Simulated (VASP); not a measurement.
Be24Cl, 25 atoms in the cell. The cell holds a slab with vacuum, 25 atoms: a = 4.452 Å, b = 7.033 Å, c = 19.800 Å, α = 90.00°, β = 90.00°, γ = 90.00°. 

```yaml
Program: VASP 6.6.1
Task: single point
Functional: LDA
Potentials_or_basis: VASP PAW LDA potentials, release 64 (Be, Cl)
Cutoff: 520 eV
k_mesh: 6 × 4 × 1
Occupations: gaussian, width 0.1 eV
Spin: no spin polarisation
Dipole_correction: yes
Further_INCAR_settings: LREAL = Auto; ALGO = Normal; EDIFF = 1e-06; NBANDS = 46
```

Potentials or basis: VASP PAW LDA potentials, release 64 (Be, Cl).

Launch:

```bash
$ cat potpaw_LDA.64/Be/POTCAR potpaw_LDA.64/Cl/POTCAR > POTCAR
$ mpirun -np 1 vasp_std > vasp.out
```

Hardware: 1 thread of Intel(R) Xeon(R) 6975P-C (Granite Rapids), with other jobs on the host.

Question: How long does it take, and how much memory?

Answer: Wall time 24 min on 1 thread of Intel(R) Xeon(R) 6975P-C (Granite Rapids), with other jobs on the host, peak memory 0.58 GiB. Counts: scf iterations 29, k points 12.
